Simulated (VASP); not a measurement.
# SmTa3Cl2 (P4mm) in VASP: single point with PBE

Aim: the single point of SmTa3Cl2 with PBE.

All numbers are computed with VASP 6.6.1; they aren't measurements. Logs are shortened: lines on timing, memory, paths and dates and some standing lists are left out, and cuts for length are marked.

## Step 1: The cell of the first run

It takes space group P4mm (No. 99, tetragonal). The conventional cell has a = 4.459 Å, b = 4.459 Å, c = 6.991 Å, α = 90.00°, β = 90.00°, γ = 90.00°. Within 3.8 Å of Sm (site symmetry 4mm) lie 4 Cl at 2.90 Å and 8 Ta at 3.36 to 3.45 Å. Ta (site symmetry 4mm) has 4 Ta at 2.67 Å and 4 Sm at 3.36 Å within 3.5 Å. Within 3.3 Å of Ta (site symmetry 2mm) lie 1 Cl at 2.51 Å and 6 Ta at 2.67 to 3.15 Å. Cl (site symmetry 2mm) has 1 Ta at 2.51 Å and 2 Sm at 2.90 Å and 4 Cl at 3.15 Å within 3.3 Å.

The cell was generated, and may not be a known phase.

## Step 2: Single point, PBE

INCAR

```
SYSTEM = SmTa3Cl2
ALGO = Normal ; EDIFF = 1E-6
ENCUT = 500 ; GGA = PE
GGA_COMPAT = .False. ; ISIF = 2
ISMEAR = 0 ; LASPH = .True.
LCHARG = .False. ; LMAXMIX = 6
LREAL = .False. ; LWAVE = .False.
NBANDS = 38 ; NELM = 200
PREC = Accurate ; SIGMA = 0.1
```

KPOINTS

```
k-points
0
Gamma
  8 8 6
  0 0 0
```

POSCAR

```
SmTa3Cl2
1.0
    4.4590117732      0.0000000000      0.0000000000
    0.0000000000      4.4590117732      0.0000000000
    0.0000000000      0.0000000000      6.9911187841
Sm Ta Cl
1 3 2
Direct
    0.5000000000      0.5000000000      0.4720618268
    0.0000000000      0.0000000000      0.6388582552
    0.5000000000      0.0000000000      0.8480964585
    0.0000000000      0.5000000000      0.8480964585
    0.5000000000      0.0000000000      0.2070553056
    0.0000000000      0.5000000000      0.2070553056
```

Potentials or basis: VASP PAW PBE potentials, release 64 (Sm_3, Ta_pv, Cl), 4f in core.

Launch:

```bash
> cat potpaw_PBE.64/Sm_3/POTCAR potpaw_PBE.64/Ta_pv/POTCAR potpaw_PBE.64/Cl/POTCAR > POTCAR
> mpirun -np 1 vasp_std > vasp.out
```

OUTCAR:

```text
SYSTEM = SmTa3Cl2
   EDIFF = 1E-6
   ENCUT = 500
   GGA = PE
   ISIF = 2
   ISMEAR = 0
   LASPH = .True.
   LREAL = .False.
   NELM = 200
   PREC = Accurate

 ion  position               nearest neighbor table
   1  0.500  0.500  0.472-   5 2.90   6 2.90   5 2.90   6 2.90   2 3.36   2 3.36   2 3.36   2 3.36
                             3 3.45   4 3.45   3 3.45   4 3.45
   2  0.000  0.000  0.639-   3 2.67   4 2.67   4 2.67   3 2.67   1 3.36   1 3.36   1 3.36   1 3.36

   3  0.500  0.000  0.848-   5 2.51   2 2.67   2 2.67   4 3.15   4 3.15   4 3.15   4 3.15   1 3.45
                             1 3.45
   4  0.000  0.500  0.848-   6 2.51   2 2.67   2 2.67   3 3.15   3 3.15   3 3.15   3 3.15   1 3.45
                             1 3.45
   5  0.500  0.000  0.207-   3 2.51   1 2.90   1 2.90
   6  0.000  0.500  0.207-   4 2.51   1 2.90   1 2.90

  LATTYP: Found a simple tetragonal cell.
 ALAT       =     4.4590117732
 C/A-ratio  =     1.5678628225

  Lattice vectors:

 A1 = (   4.4590117732,   0.0000000000,   0.0000000000)
 A2 = (   0.0000000000,   4.4590117732,   0.0000000000)
 A3 = (   0.0000000000,   0.0000000000,   6.9911187841)

Analysis of symmetry for initial positions (statically):
=====================================================================
 Subroutine PRICEL returns:
 Original cell was already a primitive cell.

 Routine SETGRP: Setting up the symmetry group for a
 simple tetragonal supercell.

 Subroutine GETGRP returns: Found  8 space group operations
 (whereof  8 operations were pure point group operations)
 out of a pool of 16 trial point group operations.

The static configuration has the point symmetry C_4v.

Analysis of symmetry for dynamics (positions and initial velocities):
=====================================================================
 Subroutine PRICEL returns:
 Original cell was already a primitive cell.

 Routine SETGRP: Setting up the symmetry group for a
 simple tetragonal supercell.

 Subroutine GETGRP returns: Found  8 space group operations
 (whereof  8 operations were pure point group operations)
 out of a pool of 16 trial point group operations.

The dynamic configuration has the point symmetry C_4v.

 Subroutine INISYM returns: Found  8 space group operations
 (whereof  8 operations are pure point group operations),
 and found     1 'primitive' translations

----------------------------------------------------------------------------------------

[... 103 lines left out ...]
   NSW    =      0    number of steps for IOM
   IBRION =     -1    ionic relax: 0-MD 1-quasi-New 2-CG
   NFREE  =      0    steps in history (QN), initial steepest desc. (CG)
   ISIF   =      2    stress and relaxation
   ISYM   =      2    0-nonsym 1-usesym 2-fastsym
   POTIM  = 0.5000    time-step for ionic-motion
   TEBEG  =    0.0;   TEEND  =   0.0 temperature during run
   PSTRESS=    0.0 pullay stress
   NELECT =      58.0000    total number of electrons
   NUPDOWN=      -1.0000    fix difference up-down
   EMIN   =  10.00;   EMAX   =-10.00  energy-range for DOS
   EFERMI =   0.00;   METHOD = LEGACY
   ISMEAR =     0;   SIGMA  =   0.10  broadening in eV -4-tet -1-fermi 0-gaus
   EFERMI_NEDOS =   21; number of points for ismear=-14 and -15
   IALGO  =     38    algorithm
   IMIX   =      4    mixing-type and parameters
     AMIX     =   0.40;   BMIX     =  1.00
     AMIX_MAG =   1.60;   BMIX_MAG =  1.00
  volume/ion in A,a.u.               =      23.17       156.34
  Fermi-wavevector in a.u.,A,eV,Ry     =   1.223328  2.311754 20.361540  1.496531
  Thomas-Fermi vector in A             =   2.358443
   LORBIT       =      0    0 simple, 1 ext, 2 COOP (PROOUT), +10 PAW based schemes
   GGA     = PE    functional components
   LHFCALC =     F    Hartree Fock is set to
   AEXX    =    0.0000 exact exchange contribution
   IVDW    =     0    specifies the selected vdW correction
   LEPSILON=     F    determine dielectric tensor
   LRPA    =     F    only Hartree local field effects (RPA)
 non-spin polarized calculation
 Gauss-broadening in eV      SIGMA  =   0.10
  energy-cutoff  :      500.00
  volume of cell :      139.00
 maximum number of plane-waves:      3560
 NGX is ok and might be reduce to    36

 number of electron      57.9999993 magnetization

 Free energy of the ion-electron system (eV)
  ---------------------------------------------------
  ext. energy  EPLUGINS =         0.00000000
  ---------------------------------------------------
  free energy    TOTEN  =       -44.75607678 eV

  energy without entropy =      -44.73815491  energy(sigma->0) =      -44.74711584

 E-fermi :   4.4578     XC(G=0): -10.4797

 val. band max:        4.4573900594   @ k =   0.5000   0.2500   0.0000
 cond. band min:       4.4600006761   @ k =   0.2500   0.2500   0.5000
 fundamental gap:      0.0026106167
 Fermi energy:         4.4577904454

 k-point     1 :       0.0000    0.0000    0.0000
  band No.  band energies     occupation
      1     -36.9728      2.00000
      2     -30.4525      2.00000
      3     -30.4525      2.00000
      4     -30.4006      2.00000
      5     -30.2847      2.00000
      6     -30.1265      2.00000
[... 973 lines left out ...]
     37       7.8449      0.00000
     38       8.1525      0.00000

 [... further k-points ...]

------------------------ aborting loop because EDIFF is reached ----------------------------------------

  FORCE on cell =-STRESS in cart. coord.  units (eV):
  Direction    XX          YY          ZZ          XY          YZ          ZX
  --------------------------------------------------------------------------------------
  -------------------------------------------------------------------------------------
  Total        0.0329256      0.0329256      0.1354370      0.0000000      0.0000000      0.0000000
  in kB        0.3795074      0.3795074      1.5610754      0.0000000      0.0000000      0.0000000
  external PRESSURE =       0.7733634 kB  Pullay stress =       0.0000000 kB

 VOLUME and BASIS-vectors are now :
 -----------------------------------------------------------------------------
  energy-cutoff  :      500.00
  volume of cell :      139.00
      direct lattice vectors                 reciprocal lattice vectors
     4.459011773  0.000000000  0.000000000     0.224264938  0.000000000  0.000000000
     0.000000000  4.459011773  0.000000000     0.000000000  0.224264938  0.000000000
     0.000000000  0.000000000  6.991118784     0.000000000  0.000000000  0.143038622

 POSITION                                       TOTAL-FORCE (eV/Angst)
 -----------------------------------------------------------------------------------
      2.22951      2.22951      3.30024         0.000000     -0.000000     -0.014819
      0.00000      0.00000      4.46633        -0.000000      0.000000      0.003128
      2.22951      0.00000      5.92914         0.000000      0.000000      0.004935
      0.00000      2.22951      5.92914        -0.000000     -0.000000      0.004935
      2.22951      0.00000      1.44755         0.000000      0.000000      0.000911
      0.00000      2.22951      1.44755         0.000000      0.000000      0.000911
 -----------------------------------------------------------------------------------
    total drift:                                0.000000      0.000000      0.001269

  FREE ENERGIE OF THE ION-ELECTRON SYSTEM (eV)
  ---------------------------------------------------
  free  energy   TOTEN  =       -44.7560767755 eV

  energy  without entropy=      -44.7381549090  energy(sigma->0) =      -44.74711584
```

stdout:

```text
POSCAR found type information on POSCAR SmTaCl
 POSCAR found :  3 types and       6 ions
 scaLAPACK will be used
 LDA part: xc-table for (Slater+PW92), standard interpolation
 POSCAR, INCAR and KPOINTS ok, starting setup
 FFT: planning ... GRIDC
 FFT: planning ... GRID_SOFT
 FFT: planning ... GRID
 WAVECAR not read
 entering main loop
```

It took 3.5 min on 1 thread of Intel Xeon Platinum 8488C (Sapphire Rapids), shared host; peak memory 0.42 GiB.

Results:

- Free energy: -44.7561 eV
- Pressure: 0.1 GPa
- Largest force: 0.015 eV/Å
- Band gap on the k mesh: zero (bands 29 and 30 overlap by 1.03 eV)

Forces on the atoms (eV/Å):
```
Sm   0.000  0.000 -0.015
Ta   0.000  0.000  0.003
Ta   0.000  0.000  0.005
Ta   0.000  0.000  0.005
Cl   0.000  0.000  0.001
Cl   0.000  0.000  0.001
```

Caveat: spin-orbit coupling is left out, which moves the levels of the heavy elements; the 4f electrons are frozen in the core, so they carry no moment and show no levels; the run has no spin polarisation.
